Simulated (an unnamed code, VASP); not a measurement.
## InGa3As4 in VASP and in the unnamed code

```
CELL_PARAMETERS angstrom
5.74927 0.00000 0.00000
0.00000 -5.74927 0.00000
0.00000 0.00000 -5.74927
ATOMIC_POSITIONS crystal
In 0.00000 0.50000 0.50000
Ga 0.50000 0.00000 0.50000
Ga 0.50000 0.50000 0.00000
Ga 0.00000 0.00000 0.00000
As 0.25000 0.25000 0.25000
As 0.75000 0.75000 0.25000
As 0.75000 0.25000 0.75000
As 0.25000 0.75000 0.75000
```

Alike in both runs: task relaxation of cell and atoms; functional PBEsol; k mesh 4 × 4 × 4; occupations gaussian, width 0.1 eV; no spin polarisation.

|  | VASP | unnamed code |
| --- | --- | --- |
| version | VASP 6.6.1 | unnamed code |
| potentials or method | VASP PAW PBE potentials, release 64 (In_d, Ga_d, As_d) | scalar-relativistic, plane waves, PAW |
| plane-wave cutoff (eV) | 510 | 420 |
| valence electrons in the cell | 112 | 112 |

```tsv
	VASP	unnamed code	unnamed code less VASP
relaxed volume (Å³/atom)	23.92	24.07	+0.149
relaxed length of the cell vector where the two differ most in proportion (Å)	5.762	5.774	+0.0120
```

VASP's potentials were made for PBE, not for PBEsol.

Time and hardware:

|  | VASP | unnamed code |
| --- | --- | --- |
| wall time | not given | 32 s |
| run on | 1 core | 2 threads |
| processor | Intel Xeon Platinum 8488C (Sapphire Rapids) | Arm Neoverse V1 |
| launch command | `mpirun -np 1 vasp_std > vasp.out` | `dft run input.yaml --threads 2 --pin off --max-ram 5120MiB --backend cpu --events-out ev --progress --plain --runs-dir out` |

Each run was timed once on a host shared with other jobs, which can slow it. The unnamed code's time covers its whole relaxation, of 4 steps. The unnamed code was a development build.
